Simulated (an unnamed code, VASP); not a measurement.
One calculation of BeTe, two programs

```
Be Te
1.0
     0.00000    2.82844    2.82844
     2.82844    0.00000    2.82844
     2.82844    2.82844    0.00000
Be Te
1 1
Cartesian
  0.0000 0.0000 0.0000
  1.4142 1.4142 1.4142
```

Alike in both runs: task single point; functional PBE0; k mesh 8 × 8 × 8; occupations fermi-dirac, width 0.02 eV; no spin polarisation.

```csv
,VASP,unnamed code
version,VASP 6.6.1,unnamed code
potentials or method,"VASP PAW PBE potentials, release 64 (Be, Te)",PAW plane waves
plane-wave cutoff (eV),520,420
valence electrons in the cell,8,18
```

```tsv
	VASP	unnamed code	unnamed code less VASP
gap on the k mesh at the Fermi level (eV)	3.33	3.34	+0.013
pressure (GPa)	-1.0	-0.8	+0.17
```

VASP's potentials hold 8 valence electrons a cell and the unnamed code's 18, so a difference there can come from the potentials and not from the codes. The unnamed code's warnings: stress exchange threshold loose, stress scf threshold loose.

Neither program's run includes spin-orbit coupling.

Time and hardware:

- unnamed code: 51 s of wall time on 2 threads of an Intel Xeon Platinum 8375C (Ice Lake), started by `dft run input.yaml --threads 2 --pin off --max-ram 5632MiB --backend cpu --events-out ev --progress --plain --runs-dir out`.

Each time is that of a single run on a host shared with other jobs, which can slow it. A run may also have computed things that aren't shown. The unnamed code was a development build. These times show the scale of the cost.
